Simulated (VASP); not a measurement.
**TaSnO: single point with PBE**

Crystal: TaSnO.

```
CELL_PARAMETERS angstrom
4.07129 0.00000 0.00000
0.00000 4.07129 0.00000
0.00000 0.00000 3.85311
ATOMIC_POSITIONS crystal
Ta 0.00000 0.00000 0.22327
Sn 0.50000 0.50000 0.22314
O 0.00000 0.00000 0.72317
```

The cell was generated, and may not be a known phase.

```
Program             : VASP 6.6.1
Task                : single point
Functional          : PBE
Potentials or basis : VASP PAW PBE potentials, release 64 (Ta_pv, Sn_d, O)
Cutoff              : 520 eV
k mesh              : 6 × 6 × 5
Occupations         : gaussian, width 0.2 eV
Spin                : no spin polarisation
```

The pressure is -0.1 GPa and the largest force is 0.004 eV/Å. The band gap on the k mesh is zero (an odd number of electrons rules out a gap without spin polarisation).

Forces in eV/Å, atoms in the order of the input:
```
Ta   0.000  0.000 -0.004
Sn   0.000  0.000  0.000
O    0.000  0.000  0.004
```

Stress tensor (GPa, compression positive):
```
-0.37  0.00  0.00
 0.00 -0.37  0.00
 0.00  0.00  0.35
```

Levels at points of the mesh, in eV from the Fermi level:
```
           k point  band 12  band 13  band 14  band 15  band 16  band 17  band 18  band 19
(0.00, 0.00, 0.00)    -4.20    -3.97    -1.52     0.17     0.60     0.60     1.47     1.47
(0.50, 0.00, 0.00)    -4.06    -3.90    -3.69    -2.30    -0.64     0.63     0.72     5.10
(0.50, 0.50, 0.00)    -4.96    -3.87    -0.97    -0.97     0.07     0.07     0.44     1.22
```

Wall time 57 s on 1 thread of Intel(R) Xeon(R) Platinum 8375C CPU @ 2.90GHz (Ice Lake), with other jobs on the host, peak memory 0.19 GiB.

Caveat: spin-orbit coupling is left out, which moves the levels of the heavy elements.
